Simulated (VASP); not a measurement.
# GaSb: single point with HSE06

GaSb:

```
Ga Sb
1.0
     3.05670   -3.05670    0.00000
     0.00000    3.05670   -3.05670
     6.09995    6.09995    6.09995
Ga Sb
3 3
Direct
  0.00000 0.00000 0.99981
  0.33333 0.66667 0.33314
  0.66667 0.33333 0.66647
  0.00000 0.00000 0.25019
  0.33333 0.66667 0.58353
  0.66667 0.33333 0.91686
```

| Property | Result |
| --- | --- |
| Program | VASP 6.6.1 |
| Task | single point |
| Functional | HSE06 |
| Potentials or basis | VASP PAW PBE potentials, release 64 (Ga_d, Sb) |
| Cutoff | 400 eV |
| k mesh | 4 × 4 × 2 |
| Occupations | fermi-dirac, width 0.05 eV |
| Spin | no spin polarisation |
| Dipole correction | no |
| Grid for exact exchange (PRECFOCK) | Normal |
| Further INCAR settings | ALGO = Normal; EDIFF = 1e-06; NBANDS = 36 |
| Share of exact exchange | 0.25 |
| Screening parameter | 0.2079 1/Å |

| Property | Result |
| --- | --- |
| Pressure | 0.3 GPa |
| Largest force | 0.020 eV/Å |
| Band gap on the k mesh | 0.86 eV |

Forces in eV/Å, atoms in the order of the input:
```
Ga   0.012  0.012  0.012
Ga   0.012  0.012  0.012
Ga   0.012  0.012  0.012
Sb  -0.012 -0.012 -0.012
Sb  -0.012 -0.012 -0.012
Sb  -0.012 -0.012 -0.012
```

Stress tensor (GPa, compression positive):
```
 0.26 -0.28 -0.28
-0.28  0.26 -0.28
-0.28 -0.28  0.26
```

Levels at points of the mesh, in eV from the valence-band top:
| k point | band 25 | band 26 | band 27 | band 28 | band 29 | band 30 |
| --- | --- | --- | --- | --- | --- | --- |
| (0.00, 0.00, 0.00) | -0.06 | -0.06 | 0.00 | 0.86 | 1.23 | 1.23 |
| (0.50, 0.00, 0.00) | -2.75 | -1.81 | -1.81 | 1.45 | 1.78 | 2.33 |
| (0.00, 0.00, 0.50) | -0.49 | -0.49 | -0.49 | 1.03 | 1.70 | 1.70 |
| (0.50, 0.00, 0.50) | -2.56 | -1.30 | -1.26 | 1.05 | 1.86 | 1.86 |

Run time: 110 min on 1 thread of Intel Xeon 8259CL (shared host), peak memory 0.4 GiB.

Caveat: the PAW data sets were made with another functional, which shifts forces and pressure a little; spin-orbit coupling is left out, which moves the levels of the heavy elements. A k mesh can miss the band edges.
